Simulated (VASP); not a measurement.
A run of VASP 6.6.1:

File INCAR:

```
PREC = Accurate ; ENCUT = 520
EDIFF = 1E-6 ; ISMEAR = -1
SIGMA = 0.02 ; LREAL = False
LASPH = True ; NELM = 100
ALGO = Normal ; ISIF = 2
LWAVE = False ; LCHARG = True
GGA = PE ; LELF = True
LVHAR = True ; NBANDS = 24
```

Contents of KPOINTS:

```
Automatic mesh
0
Gamma
  6 6 4
```

The input POSCAR:

```
CsI
1.0
    6.6550798301      0.0000000000      0.0000000000
   -3.3275399150      5.7634681971      0.0000000000
    0.0000000000      0.0000000000      7.7952781833
Cs I
2 2
Direct
    0.3333333333      0.6666666667      0.2500000000
    0.6666666667      0.3333333333      0.7500000000
    0.6666666667      0.3333333333      0.2500000000
    0.3333333333      0.6666666667      0.7500000000
```

Potentials or basis: VASP PAW PBE potentials, release 64 (Cs_sv, I).

Run with:

```console
$ cat potpaw_PBE.64/Cs_sv/POTCAR potpaw_PBE.64/I/POTCAR > POTCAR
$ mpirun -np 1 vasp_std > vasp.out
```

Hardware: 1 thread of Intel(R) Xeon(R) Platinum 8488C (Sapphire Rapids), with other jobs on the host.

Q: How long does it take, and how much memory?

A: It took 100 s on 1 thread of Intel(R) Xeon(R) Platinum 8488C (Sapphire Rapids), with other jobs on the host, peak memory 0.44 GiB. Counts: scf iterations 13, k points 21.
